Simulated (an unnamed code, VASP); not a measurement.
**One calculation of Mg2NCl, two programs**

```
Cl Mg N
1.0
     1.66067    0.95879    6.00298
    -1.66067    0.95879    6.00298
     0.00000   -1.91757    6.00298
Cl Mg N
1 2 1
Direct
  0.99755 0.00649 0.99483
  0.78465 0.77166 0.77599
  0.23436 0.21642 0.21444
  0.50099 0.50908 0.49053
```

Change from the starting cell: atoms moved at random, drawn with an rms of 0.05 Å.

Alike in both runs: task single point; functional PBE; k mesh 9 × 9 × 9; occupations fermi-dirac, width 0.05 eV; no spin polarisation.

|  | VASP | unnamed code |
| --- | --- | --- |
| version | VASP 6.6.1 | unnamed code |
| potentials or method | VASP PAW PBE potentials, release 64 (Cl, Mg, N) | unnamed-code PAW |
| plane-wave cutoff (eV) | 520 | 420 |
| valence electrons in the cell | 16 | 32 |

VASP gave:

```
gap on the k mesh at the Fermi level (eV)                     : 2.27
least direct gap on the mesh (eV)                             : 2.27
pressure (GPa)                                                : -0.1
traceless stress, the component that is largest in VASP (GPa) : 0.25
rms of the force components (eV/Å)                            : 0.140
```

Q: What did the unnamed code give for the same quantities?

A: gap on the k mesh at the Fermi level (eV): 2.31; least direct gap on the mesh (eV): 2.31; pressure (GPa): 0.3; traceless stress, the component that is largest in VASP (GPa): 0.35; rms of the force components (eV/Å): 0.149.

Atom by atom the forces differ by 0.019 eV/Å (rms over components). The functional is the same, so the differences come from potentials, cutoffs and numerics. VASP's potentials hold 16 valence electrons a cell and the unnamed code's 32, so a difference there can come from the potentials and not from the codes.

Noted on the unnamed code's run: odd divisions of the mesh miss points on the zone boundary, where band edges often lie, so the gap on the mesh can be too wide.

How long it took:

|  | VASP | unnamed code |
| --- | --- | --- |
| wall time | not given | 21 s |
| run on | 1 core | 2 threads |
| processor | Intel Xeon 8259CL | Arm Neoverse V2 |
| launch command | `mpirun -np 1 vasp_std > vasp.out` | `dft run input.yaml --threads 2 --pin off --max-ram 5120MiB --backend cpu --events-out ev --progress --plain --runs-dir out` |

Each run was timed once on a shared host, so it is rough. A time includes anything else that the run computed. The unnamed code was a development build. These times show the scale of the cost.
